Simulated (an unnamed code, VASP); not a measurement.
Two plane-wave programs on Sn2PbS3

```
Sn Pb S
1.0
    -2.38213    0.00197    3.42943
     3.61488   -6.25326   -0.00774
     8.52106    6.28872    3.46002
Sn Pb S
4 2 6
Direct
  0.79345 0.83202 0.16461
  0.29518 0.33168 0.66471
  0.45969 0.82783 0.49996
  0.95860 0.32736 0.99990
  0.61882 0.32642 0.32858
  0.11925 0.82560 0.82859
  0.00837 0.05491 0.39440
  0.50890 0.55442 0.89439
  0.35566 0.07492 0.07206
  0.85565 0.57536 0.57194
  0.17995 0.56812 0.22385
  0.68050 0.06815 0.72382
```

Change from the starting cell: cell x2, atoms moved at random (sigma 0.15 Å) and cell strained at random (1.5 %), then relaxed without symmetry.

Alike in both runs: functional PBE; k mesh 6 × 4 × 2; occupations gaussian, width 0.2 eV; no spin polarisation.

The unnamed code relaxed the structure, and its values are those at the end. VASP's run is a single point on that final structure, the one shown.

|  | VASP | unnamed code |
| --- | --- | --- |
| version | VASP 6.6.1 | unnamed code |
| potentials or method | VASP PAW PBE potentials, release 64 (Sn_d, Pb_d, S) | scalar-relativistic, plane waves, PAW |
| plane-wave cutoff (eV) | 520 | 420 |
| valence electrons in the cell | 120 | 120 |

```csv
,VASP,unnamed code,unnamed code less VASP
gap on the k mesh at the Fermi level (eV),0.31,0.30,-0.002
least direct gap on the mesh (eV),0.31,0.30,-0.002
pressure (GPa),-0.1,0.0,+0.05
rms of the force components (eV/Å),0.004,0.004,-0.0005
```

With one functional, cell and mesh, what is left measures potentials, basis and numerics.

Neither program's run includes spin-orbit coupling.

How long it took:

|  | unnamed code | VASP |
| --- | --- | --- |
| wall time | 135 s | not given |
| run on | 4 threads | 1 core |
| processor | Arm Neoverse V2 | Intel Xeon Platinum 8488C (Sapphire Rapids) |
| launch command | `dft run input.yaml --threads 4 --pin off --max-ram 8192MiB --backend cpu --events-out ev --progress --plain --runs-dir out` | `mpirun -np 1 vasp_std > vasp.out` |

Each run was timed once on a shared host, so it is rough. The unnamed code's time covers its whole relaxation, of 7 steps. The unnamed code was a development build. These times show the scale of the cost.
